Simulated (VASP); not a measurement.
# TiAl (P4/mmm) in VASP: a series of runs

The runs below take TiAl through relaxation of cell and atoms, with LDA.

Everything below comes from runs of VASP 6.6.1. Logs are shortened: lines on timing, memory, paths and dates and some standing lists are left out, and cuts for length are marked.

### 1 The cell of the first run

The structure is tetragonal, space group P4/mmm (No. 123). Conventional cell: a = 2.811 Å, b = 2.811 Å, c = 4.066 Å, α = 90.00°, β = 90.00°, γ = 90.00°. Within 3.7 Å of Ti (site symmetry 4/mmm) lie 4 Ti at 2.81 Å and 8 Al at 2.84 Å. Al (site symmetry 4/mmm) has 4 Al at 2.81 Å and 8 Ti at 2.84 Å within 3.7 Å.

### 2 Relaxation of cell and atoms, LDA

INCAR

```
ALGO = Normal
EDIFF = 1E-6
EDIFFG = -0.002
ENCUT = 600
GGA = CA
IBRION = 2
ISIF = 3
ISMEAR = 0
LASPH = T
LCHARG = F
LREAL = F
LWAVE = F
NELM = 80
NSW = 100
PREC = Accurate
SIGMA = 0.1
```

KPOINTS

```
k-points
0
Gamma
  12 12 10
```

POSCAR

```
TiAl
1.0
    2.8107518100      0.0000000000      0.0000000000
    0.0000000000      2.8107518100      0.0000000000
    0.0000000000      0.0000000000      4.0664219200
Ti Al
1 1
Direct
    0.5000000000      0.5000000000      0.5000000000
    0.0000000000      0.0000000000      0.0000000000
```

Potentials or basis: VASP PAW LDA potentials, release 64 (Ti_sv, Al).

Started as:

```
cat potpaw_LDA.64/Ti_sv/POTCAR potpaw_LDA.64/Al/POTCAR > POTCAR
mpirun -np 1 vasp_std > vasp.out
```

OUTCAR:

```text
EDIFF = 1E-6
   EDIFFG = -0.002
   ENCUT = 600
   GGA = CA
   IBRION = 2
   ISIF = 3
   ISMEAR = 0
   LASPH = T
   LREAL = F
   NELM = 80
   NSW = 100
   PREC = Accurate

 ion  position               nearest neighbor table
   1  0.500  0.500  0.500-   2 2.84   2 2.84   2 2.84   2 2.84   2 2.84   2 2.84   2 2.84   2 2.84

   2  0.000  0.000  0.000-   1 2.84   1 2.84   1 2.84   1 2.84   1 2.84   1 2.84   1 2.84   1 2.84

  LATTYP: Found a simple tetragonal cell.
 ALAT       =     2.8107518100
 C/A-ratio  =     1.4467381665

  Lattice vectors:

 A1 = (   2.8107518100,   0.0000000000,   0.0000000000)
 A2 = (   0.0000000000,   2.8107518100,   0.0000000000)
 A3 = (   0.0000000000,   0.0000000000,   4.0664219200)

Analysis of symmetry for initial positions (statically):
=====================================================================
 Subroutine PRICEL returns:
 Original cell was already a primitive cell.

 Routine SETGRP: Setting up the symmetry group for a
 simple tetragonal supercell.

 Subroutine GETGRP returns: Found 16 space group operations
 (whereof 16 operations were pure point group operations)
 out of a pool of 16 trial point group operations.

The static configuration has the point symmetry D_4h.

Analysis of symmetry for dynamics (positions and initial velocities):
=====================================================================
 Subroutine PRICEL returns:
 Original cell was already a primitive cell.

 Routine SETGRP: Setting up the symmetry group for a
 simple tetragonal supercell.

 Subroutine GETGRP returns: Found 16 space group operations
 (whereof 16 operations were pure point group operations)
 out of a pool of 16 trial point group operations.

The dynamic configuration has the point symmetry D_4h.

 Subroutine INISYM returns: Found 16 space group operations
 (whereof 16 operations are pure point group operations),
 and found     1 'primitive' translations

----------------------------------------------------------------------------------------

                                     Primitive cell

  volume of cell :      32.1261

  direct lattice vectors                    reciprocal lattice vectors
     2.810751810  0.000000000  0.000000000     0.355776699  0.000000000  0.000000000
     0.000000000  2.810751810  0.000000000     0.000000000  0.355776699  0.000000000
     0.000000000  0.000000000  4.066421920     0.000000000  0.000000000  0.245916439

  length of vectors
     2.810751810  2.810751810  4.066421920     0.355776699  0.355776699  0.245916439

  position of ions in fractional coordinates (direct lattice)
     0.500000000  0.500000000  0.500000000
     0.000000000  0.000000000  0.000000000

  ion indices of the primitive-cell ions
   primitive index   ion index
                 1           1
                 2           2

----------------------------------------------------------------------------------------

 KPOINTS: k-points

Automatic generation of k-mesh.
 Grid dimensions read from file:
 generate k-points for:   12   12   10

 Generating k-lattice:

  Cartesian coordinates                     Fractional coordinates (reciprocal lattice)
     0.029648058  0.000000000  0.000000000     0.083333333  0.000000000  0.000000000
     0.000000000  0.029648058  0.000000000     0.000000000  0.083333333  0.000000000
     0.000000000  0.000000000  0.024591644     0.000000000  0.000000000  0.100000000

  Length of vectors
     0.029648058  0.029648058  0.024591644

  Shift w.r.t. Gamma in fractional coordinates (k-lattice)
     0.000000000  0.000000000  0.000000000

 Subroutine IBZKPT returns following result:
 ===========================================

 Found    168 irreducible k-points:

 Following reciprocal coordinates:
            Coordinates               Weight
  0.000000  0.000000  0.000000      1.000000
  0.083333  0.000000  0.000000      4.000000
  0.166667  0.000000  0.000000      4.000000
  0.250000  0.000000  0.000000      4.000000
  0.333333  0.000000  0.000000      4.000000
  0.416667  0.000000  0.000000      4.000000
[... 16 lines left out ...]
  0.333333  0.333333  0.000000      4.000000
  0.416667  0.333333  0.000000      8.000000
 [... further k-points ...]
   k-points           NKPTS =    168   k-points in BZ     NKDIM =    168   number of bands    NBANDS=     11
   number of dos      NEDOS =    301   number of ions     NIONS =      2
   total plane-waves  NPLWV =  18432
   dimension x,y,z NGX =    24 NGY =   24 NGZ =   32
   dimension x,y,z NGXF=    48 NGYF=   48 NGZF=   64
   ions per type =               1   1
   NGX,Y,Z   is equivalent  to a cutoff of  14.20, 14.20, 13.08 a.u.
   NGXF,Y,Z  is equivalent  to a cutoff of  28.39, 28.39, 26.16 a.u.
 SYSTEM =  unknown system
   PREC   = accura    normal or accurate (medium, high low for compatibility)
   ISTART =      0    job   : 0-new  1-cont  2-samecut
   ICHARG =      2    charge: 1-file 2-atom 10-const
   ISPIN  =      1    spin polarized calculation?
   LNONCOLLINEAR =      F non collinear calculations
   LSORBIT =      F    spin-orbit coupling
   LASPH  =      T    aspherical Exc in radial PAW
   ENCUT  =  600.0 eV  44.10 Ry    6.64 a.u.   5.61  5.61  8.12*2*pi/ulx,y,z
   NELM   =     80;   NELMIN=  2; NELMDL= -5     # of ELM steps
   EDIFF  = 0.1E-05   stopping-criterion for ELM
   LREAL  =      F    real-space projection
   EDIFFG = -.2E-02   stopping-criterion for IOM
   NSW    =    100    number of steps for IOM
   IBRION =      2    ionic relax: 0-MD 1-quasi-New 2-CG
   NFREE  =      1    steps in history (QN), initial steepest desc. (CG)
   ISIF   =      3    stress and relaxation
   ISYM   =      2    0-nonsym 1-usesym 2-fastsym
   POTIM  = 0.5000    time-step for ionic-motion
   TEBEG  =    0.0;   TEEND  =   0.0 temperature during run
   PSTRESS=    0.0 pullay stress
   NELECT =      15.0000    total number of electrons
   NUPDOWN=      -1.0000    fix difference up-down
   EMIN   =  10.00;   EMAX   =-10.00  energy-range for DOS
   EFERMI =   0.00;   METHOD = LEGACY
   ISMEAR =     0;   SIGMA  =   0.10  broadening in eV -4-tet -1-fermi 0-gaus
   EFERMI_NEDOS =   21; number of points for ismear=-14 and -15
   IALGO  =     38    algorithm
   IMIX   =      4    mixing-type and parameters
     AMIX     =   0.40;   BMIX     =  1.00
     AMIX_MAG =   1.60;   BMIX_MAG =  1.00
  volume/ion in A,a.u.               =      16.06       108.40
  Fermi-wavevector in a.u.,A,eV,Ry     =   1.270046  2.400039 21.946425  1.613017
  Thomas-Fermi vector in A             =   2.403054
   LORBIT       =      0    0 simple, 1 ext, 2 COOP (PROOUT), +10 PAW based schemes
   GGA     = CA    functional components
   LHFCALC =     F    Hartree Fock is set to
   AEXX    =    0.0000 exact exchange contribution
   IVDW    =     0    specifies the selected vdW correction
   LEPSILON=     F    determine dielectric tensor
   LRPA    =     F    only Hartree local field effects (RPA)
 conjugate gradient relaxation of ions
 non-spin polarized calculation
 Gauss-broadening in eV      SIGMA  =   0.10
  energy-cutoff  :      600.00
  volume of cell :       32.13
 maximum number of plane-waves:      1104
 NGX is ok and might be reduce to    24

--------------------------------------- Ionic step        1  -------------------------------------------

 number of electron      14.9999999 magnetization

 Free energy of the ion-electron system (eV)
  ---------------------------------------------------
  ext. energy  EPLUGINS =         0.00000000
  ---------------------------------------------------
  free energy    TOTEN  =       -13.56539223 eV

  energy without entropy =      -13.55690412  energy(sigma->0) =      -13.56114818

------------------------ aborting loop because EDIFF is reached ----------------------------------------

  FORCE on cell =-STRESS in cart. coord.  units (eV):
  Direction    XX          YY          ZZ          XY          YZ          ZX
  --------------------------------------------------------------------------------------
  -------------------------------------------------------------------------------------
  Total       -1.0981450     -1.0981450     -1.1428330      0.0000000     -0.0000000      0.0000000
  in kB      -54.7662297    -54.7662297    -56.9948905      0.0000000     -0.0000000      0.0000000
  external PRESSURE =     -55.5091166 kB  Pullay stress =       0.0000000 kB
[... 89 lines left out ...]
  FREE ENERGIE OF THE ION-ELECTRON SYSTEM (eV)
  ---------------------------------------------------
  free  energy   TOTEN  =       -13.5923812308 eV

  energy  without entropy=      -13.5843259415  energy(sigma->0) =      -13.58835359

[... ionic steps 4 to 10 ...]

--------------------------------------- Ionic step       11  -------------------------------------------

 number of electron      14.9999999 magnetization

------------------------ aborting loop because EDIFF is reached ----------------------------------------
[... 67 lines left out ...]
--------------------------------------- Ionic step       13  -------------------------------------------

 number of electron      14.9999999 magnetization

 Free energy of the ion-electron system (eV)
  ---------------------------------------------------
  ext. energy  EPLUGINS =         0.00000000
  ---------------------------------------------------
  free energy    TOTEN  =       -13.59239876 eV

  energy without entropy =      -13.58433758  energy(sigma->0) =      -13.58836817

 E-fermi :   8.6743     XC(G=0): -11.5169

 val. band max:        8.6572837633   @ k =   0.3333   0.0833   0.5000
 cond. band min:       8.6915613768   @ k =   0.3333   0.2500   0.1000
 fundamental gap:      0.0342776135
 Fermi energy:         8.6743425274

 k-point     1 :       0.0000    0.0000    0.0000
  band No.  band energies     occupation
      1     -47.1243      2.00000
      2     -23.9087      2.00000
      3     -23.4162      2.00000
      4     -23.4162      2.00000
      5      -0.5411      2.00000
      6       6.7100      2.00000
      7       7.7650      2.00000
      8       8.4511      1.99841
      9      10.9659      0.00000
     10      10.9659      0.00000
     11      12.1556      0.00000
[... 309 lines left out ...]
 k-point    24 :       0.4167    0.3333    0.0000
  band No.  band energies     occupation
      1     -46.9964      2.00000
      2     -23.9049      2.00000
      3     -23.7889      2.00000
      4     -23.7884      2.00000
      5       4.4269      2.00000
      6       6.6247      2.00000
      7       7.9510      2.00000
      8       8.5674      1.86948
      9       8.8666      0.00655
     10       9.9794      0.00000
     11      12.6897      0.00000

 [... further k-points ...]

------------------------ aborting loop because EDIFF is reached ----------------------------------------

  FORCE on cell =-STRESS in cart. coord.  units (eV):
  Direction    XX          YY          ZZ          XY          YZ          ZX
  --------------------------------------------------------------------------------------
  -------------------------------------------------------------------------------------
  Total        0.0005940      0.0005940     -0.0029362      0.0000000     -0.0000000      0.0000000
  in kB        0.0310751      0.0310751     -0.1536158      0.0000000     -0.0000000      0.0000000
  external PRESSURE =      -0.0304885 kB  Pullay stress =       0.0000000 kB
[... 17 lines left out ...]
  FREE ENERGIE OF THE ION-ELECTRON SYSTEM (eV)
  ---------------------------------------------------
  free  energy   TOTEN  =       -13.5923987599 eV

  energy  without entropy=      -13.5843375783  energy(sigma->0) =      -13.58836817

 reached required accuracy - stopping structural energy minimisation
```

Run time: 2.2 min. Hardware: 1 thread of Intel Xeon 6975P-C (Granite Rapids), shared host; peak memory 0.21 GiB.

Results:

```
Free energy                           : -13.5924 eV
Relaxed volume                        : 15.31 Å³/atom
Relaxed cell                          : a = 2.768 Å, b = 2.768 Å, c = 3.996 Å, α = 90.00°, β = 90.00°, γ = 90.00°
Space group after relaxing (to 0.1 Å) : P4/mmm (No. 123)
Energy gained by relaxing             : 13.5 meV/atom
Ionic steps                           : 13
Pressure after relaxing               : 0.0 GPa
Band gap on the k mesh                : zero (an odd number of electrons rules out a gap without spin polarisation)
```

Step by step:
```csv
step,energy change (eV),largest force (eV/Å),pressure (GPa),volume (Å³)
1,0.0000,0.0000,-5.55,32.13
2,-0.0128,0.0000,4.57,29.61
3,-0.0270,0.0000,-0.02,30.63
4,-0.0270,0.0000,0.09,30.60
5,-0.0270,0.0000,-0.05,30.64
6,-0.0270,0.0000,-0.06,30.63
7,-0.0270,0.0000,-0.06,30.63
8,-0.0270,0.0000,-0.01,30.62
9,-0.0270,0.0000,0.03,30.62
10,-0.0270,0.0000,0.03,30.63
11,-0.0270,0.0000,-0.01,30.63
12,-0.0270,0.0000,0.00,30.63
13,-0.0270,0.0000,0.00,30.62
```

Final structure:
```
Ti Al
1.0
     2.76827    0.00000    0.00000
     0.00000    2.76827    0.00000
     0.00000    0.00000    3.99610
Ti Al
1 1
Direct
  0.50000 0.50000 0.50000
  0.00000 0.00000 0.00000
```

### 3 Relaxation of cell and atoms, LDA

This run uses another cell than the first one, of 15.29 Å³/atom.

INCAR

```
  ALGO = Normal
  EDIFF = 1E-6
  EDIFFG = -0.001
  ENCUT = 600
  IBRION = 2
  ISIF = 3
  ISMEAR = -1
  LASPH = T
  LCHARG = F
  LREAL = F
  LWAVE = F
  NELM = 100
  NSW = 80
  PREC = Accurate
  SIGMA = 0.15
```

KPOINTS

```
k-points
0
Gamma
  12 12 12
```

POSCAR

```
TiAl
1.0
    2.7676558817      0.0000000000      0.0000000000
    0.0000000000      2.7676558817      0.0000000000
    0.0000000000      0.0000000000      3.9933114970
Ti Al
1 1
Direct
    0.5000000000      0.5000000000      0.5000000000
    0.0000000000      0.0000000000      0.0000000000
```

Potentials or basis: VASP PAW LDA potentials, release 64 (Ti_sv, Al).

Started as:

```
cat potpaw_LDA.64/Ti_sv/POTCAR potpaw_LDA.64/Al/POTCAR > POTCAR
mpirun -np 1 vasp_std > vasp.out
```

Run time: 1.8 min. Hardware: 1 thread of Intel Xeon 6975P-C (Granite Rapids), shared host; peak memory 0.21 GiB.

It converged, with:

| Quantity | Value |
| --- | --- |
| Free energy | -13.6509 eV |
| Relaxed volume | 15.35 Å³/atom |
| Relaxed cell | a = 2.770 Å, b = 2.770 Å, c = 4.001 Å, α = 90.00°, β = 90.00°, γ = 90.00° |
| Space group after relaxing (to 0.1 Å) | P4/mmm (No. 123) |
| Energy gained by relaxing | 0.1 meV/atom |
| Ionic steps | 9 |
| Pressure after relaxing | 0.0 GPa |
| Band gap on the k mesh | zero (an odd number of electrons rules out a gap without spin polarisation) |

Step by step:
```csv
step,energy change (eV),largest force (eV/Å),pressure (GPa),volume (Å³)
1,0.0000,0.0000,0.42,30.59
2,-0.0001,0.0000,-0.30,30.77
3,-0.0001,0.0000,-0.02,30.69
4,-0.0001,0.0000,-0.02,30.69
5,-0.0001,0.0000,0.01,30.68
6,-0.0001,0.0000,0.05,30.68
7,-0.0001,0.0000,0.05,30.69
8,-0.0001,0.0000,0.03,30.69
9,-0.0001,0.0000,0.00,30.69
```

Final structure:
```
Ti Al
1.0
     2.76964    0.00000    0.00000
     0.00000    2.76964    0.00000
     0.00000    0.00000    4.00130
Ti Al
1 1
Direct
  0.50000 0.50000 0.50000
  0.00000 0.00000 0.00000
```

Levels at points of the mesh, in eV from the Fermi level:
| k point | band 4 | band 5 | band 6 | band 7 | band 8 | band 9 | band 10 | band 11 |
| --- | --- | --- | --- | --- | --- | --- | --- | --- |
| (0.00, 0.00, 0.00) | -32.13 | -9.25 | -2.00 | -0.95 | -0.28 | 2.26 | 2.26 | 3.43 |
| (0.50, 0.00, 0.00) | -32.08 | -4.66 | -4.55 | -1.85 | -0.32 | 1.74 | 2.65 | 4.63 |
| (0.50, 0.50, 0.00) | -32.47 | -3.38 | -0.48 | -0.39 | -0.39 | -0.30 | -0.30 | 4.51 |
| (0.00, 0.00, 0.50) | -32.13 | -7.70 | -5.35 | -0.77 | 0.59 | 1.88 | 1.88 | 3.45 |
| (0.50, 0.00, 0.50) | -32.08 | -5.07 | -2.97 | -1.23 | -1.03 | 1.39 | 1.79 | 2.40 |
| (0.50, 0.50, 0.50) | -32.48 | -2.73 | -2.39 | -2.39 | 2.02 | 2.22 | 2.80 | 4.45 |

The gap in the log of VASP goes by the Fermi energy; the results here count the filled bands.